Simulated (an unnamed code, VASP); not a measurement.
**One calculation of TaMo2Au2, two programs**

```xyz
5
Lattice="4.5044 0.0000 0.0000 -2.2522 3.9009 0.0000 0.0000 0.0000 7.2036" Properties=species:S:1:pos:R:3 pbc="T T T"
Ta    0.0000    0.0000    3.6018
Mo    0.0000    0.0000    1.2271
Mo    0.0000    0.0000    5.9765
Au    0.0000    2.6006    0.0000
Au    2.2522    1.3003    0.0000
```

Alike in both runs: functional PBE; k mesh 6 × 6 × 4; occupations gaussian, width 0.1 eV; no spin polarisation.

The unnamed code relaxed the structure, and its values are those at the end. VASP's run is a single point on that final structure, the one shown.

```csv
,VASP,unnamed code
version,VASP 6.6.1,unnamed code
potentials or method,"VASP PAW PBE potentials, release 64 (Ta_pv, Mo_sv, Au)","scalar-relativistic, plane waves, PAW"
plane-wave cutoff (eV),520,420
valence electrons in the cell,61,79
```

```csv
,VASP,unnamed code,unnamed code less VASP
gap on the k mesh at the Fermi level (eV),none,none,-
pressure (GPa),0.1,0.1,-0.06
rms of the force components (eV/Å),0.014,0.003,-0.0109
```

A gap of «none» marks a metal or a gap that the smearing closes. The functional is the same, so the differences come from potentials, cutoffs and numerics. VASP's potentials hold 61 valence electrons a cell and the unnamed code's 79, so a difference there can come from the potentials and not from the codes.

Spin-orbit coupling is off throughout.

How long it took:

|  | unnamed code | VASP |
| --- | --- | --- |
| wall time | 120 s | not given |
| run on | 1 thread | 1 core |
| processor | Arm Neoverse N1 | Intel Xeon 6975P-C (Granite Rapids) |
| launch command | `dft run input.yaml --threads 1 --pin off --max-ram 2560MiB --backend cpu --events-out ev --progress --plain --runs-dir out` | `mpirun -np 1 vasp_std > vasp.out` |

Each run was timed once on a shared host, so it is rough. The unnamed code's time covers its whole relaxation, of 9 steps. The unnamed code was a development build.
